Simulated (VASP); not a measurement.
Runs of VASP 6.6.1 on BiTe. The structure is that of space group F-43m (No. 216), or close to it. The cells are those of the table. 

```tsv
task	cell	k mesh	cutoff (eV)	gap on the mesh (eV)	pressure (GPa)
single point	a = 5.081 Å, angles 60.0°, 2 atoms	4 × 4 × 4	520	none	(a)
single point	a = 5.081 Å, angles 60.0°, 2 atoms	14 × 14 × 14	520	none	0.0
relaxation of cell and atoms	relaxed from a = 4.656 Å, angles 60.0°, 2 atoms	4 × 4 × 4	600	none	0.0
single point	a = 4.656 Å, angles 60.0°, 2 atoms	6 × 6 × 6	520	none	14.8
```

Alike in all rows: level r2SCAN; potentials or basis VASP PAW PBE potentials, release 64 (Bi_d, Te); no spin polarisation; smearing gaussian 0.1 eV.

Task: Estimate the missing entries.

Result: (a) 0.3.

Caveats: some runs use coarse meshes; the PAW data sets were made with another functional, which shifts forces and pressure a little; spin-orbit coupling is left out, which moves the levels of the heavy elements; an odd number of electrons without spin polarisation forces a metal; a magnetic or distorted state may lie lower; the cell stands under pressure (at least some runs).

A k mesh can miss the band edges, and the runs leave out spin-orbit coupling on Bi, Te.

A gap of «none» marks levels without a gap at the run's occupations.

Wall time of the runs with 2 atoms in the input: r2SCAN single point (3 runs), 47 s to 7.6 min each; r2SCAN cell relaxation, 2.4 min. They ran on one MPI rank of AMD EPYC 9R45 (Zen 5). Launch command: `mpirun -np 1 vasp_std > vasp.out`. The times give a sense of scale, and aren't a controlled comparison. The hosts were shared with other jobs.
